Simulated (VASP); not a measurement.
A run of VASP 6.6.1 is set up as follows.

Contents of INCAR:

```
SYSTEM = Sm3Ta
PREC = Accurate ; ENCUT = 500
EDIFF = 1E-6 ; ISMEAR = 0
SIGMA = 0.2 ; LREAL = .FALSE.
LASPH = .TRUE. ; NELM = 200
ALGO = Normal ; ISIF = 2
LWAVE = .FALSE. ; LCHARG = .TRUE.
GGA = PE ; LELF = .TRUE.
LVHAR = .TRUE. ; NBANDS = 54
GGA_COMPAT = .FALSE. ; LMAXMIX = 6
```

KPOINTS

```
Automatic mesh
0
G
  3 3 3
  0 0 0
```

The input POSCAR:

```
Sm3Ta
1.0
    3.3010779732      1.9058782544      7.0954622582
   -3.3010779732      1.9058782544      7.0954622582
    0.0000000000     -3.8117565149      7.0954622565
Sm Ta
6 2
Direct
    0.4322471542      0.0677528458      0.7500000000
    0.7500000000      0.4322471542      0.0677528458
    0.0677528458      0.7500000000      0.4322471542
    0.5677528458      0.9322471542      0.2500000000
    0.2500000000      0.5677528458      0.9322471542
    0.9322471542      0.2500000000      0.5677528458
    0.5000000000      0.5000000000      0.5000000000
    0.0000000000      0.0000000000      0.0000000000
```

Potentials or basis: VASP PAW PBE potentials, release 64 (Sm_3, Ta_pv), 4f in core.

The run is started by

```console
$ cat potpaw_PBE.64/Sm_3/POTCAR potpaw_PBE.64/Ta_pv/POTCAR > POTCAR
$ mpirun -np 1 vasp_std > vasp.out
```

Problem. What does it give for the pressure?

Solution. 0.1 GPa.

Problem. Predict the band gap on the k mesh.

Solution. Zero (bands 44 and 45 overlap by 0.23 eV).

Problem. What does it give for the largest force?

Solution. 0.004 eV/Å.

Stress tensor (GPa, compression positive):
```
0.18 0.00 0.00
0.00 0.18 0.00
0.00 0.00 0.08
```

Caveat: the k points lie up to 0.38 Å⁻¹ apart; spin-orbit coupling is left out, which moves the levels of the heavy elements; the 4f electrons are frozen in the core, so they carry no moment and show no levels. Spin polarisation is off, so any magnetic state and its effect on volume and gap are missing.

Cost: the PBE single point behind this (8 atoms in its input) needed 75 s of wall time on one MPI rank of Intel Xeon 6975P-C (Granite Rapids). The host was shared, so the time is rough.
